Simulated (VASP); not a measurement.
ZnS, 4 atoms in the cell. It takes space group P6_3mc (No. 186, hexagonal). The conventional cell has a = 3.862 Å, b = 3.862 Å, c = 6.071 Å, α = 90.00°, β = 90.00°, γ = 120.00°. Zn (site symmetry 3m) has 4 S at 2.34 Å within 3.1 Å. S (site symmetry 3m) has 4 Zn at 2.34 Å within 3.1 Å. 

| Item | Value |
| --- | --- |
| Program | VASP 6.6.1 |
| Task | single point |
| Functional | r2SCAN |
| Potentials or basis | VASP PAW PBE potentials, release 64 (Zn, S) |
| Cutoff | 550 eV |
| k mesh | 6 × 6 × 4 |
| Occupations | gaussian, width 0.02 eV |
| Spin | no spin polarisation |
| Dipole correction | no |
| Further INCAR settings | ALGO = Normal; EDIFF = 1e-06; NBANDS = 26 |

Potentials or basis: VASP PAW PBE potentials, release 64 (Zn, S).

Launch:

```sh
$ cat potpaw_PBE.64/Zn/POTCAR potpaw_PBE.64/S/POTCAR > POTCAR
$ cp INCAR.step1 INCAR
$ mpirun -np 1 vasp_std > vasp.out
$ cp INCAR.step2 INCAR
$ mpirun -np 1 vasp_std > vasp.out
```

Hardware: 1 thread of Intel Xeon 8481C (shared host).

Question: How long does it take, and how much memory?

Answer: Wall time 3.3 min on 1 thread of Intel Xeon 8481C, on a shared host, peak memory 0.22 GiB. Counts: k points 21.
